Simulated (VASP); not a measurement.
Set up this calculation in VASP 6.6.1, as the native input.

```yaml
Task: single point
Functional: PBEsol
Potentials_or_basis: VASP PAW PBE potentials, release 64 (Ta_pv, N)
Cutoff: 520 eV
k_mesh: 20 × 20 × 20
Occupations: gaussian, width 0.15 eV
Spin: no spin polarisation
Dipole_correction: no
Further_INCAR_settings: ALGO = Normal; EDIFF = 1e-06; NBANDS = 15
```

The structure of TaN lies in POSCAR:

```
TaN
1.0
    0.0000000000      2.1274550633      2.1274550633
    2.1274550633      0.0000000000      2.1274550633
    2.1274550633      2.1274550633      0.0000000000
Ta N
1 1
Direct
    0.5000000000      0.5000000000      0.5000000000
    0.0000000000      0.0000000000      0.0000000000
```

These files were run (other wordings do the same):

INCAR

```
SYSTEM = TaN
  PREC = Accurate
  ENCUT = 520
  EDIFF = 1E-6
  ISMEAR = 0
  SIGMA = 0.15
  LREAL = .False.
  LASPH = .True.
  NELM = 100
  ALGO = Normal
  ISIF = 2
  LWAVE = .False.
  LCHARG = .False.
  GGA = PS
  NBANDS = 15
```

KPOINTS

```
Automatic mesh
0
Gamma
  20 20 20
  0 0 0
```

Potentials or basis: VASP PAW PBE potentials, release 64 (Ta_pv, N).

Command:

```sh
$ cat potpaw_PBE.64/Ta_pv/POTCAR potpaw_PBE.64/N/POTCAR > POTCAR
$ mpirun -np 1 vasp_std > vasp.out
```

It gave:

* Pressure: 37.6 GPa
* Band gap on the k mesh: zero (bands 8 and 9 overlap by 4.66 eV)

Caveat: the cell stands under pressure; the PAW data sets were made with another functional, which shifts forces and pressure a little; spin-orbit coupling is left out, which moves the levels of the heavy elements.

Run time: 25 s on 1 thread of Intel(R) Xeon(R) 6975P-C (Granite Rapids), on a shared host, peak memory 0.2 GiB.
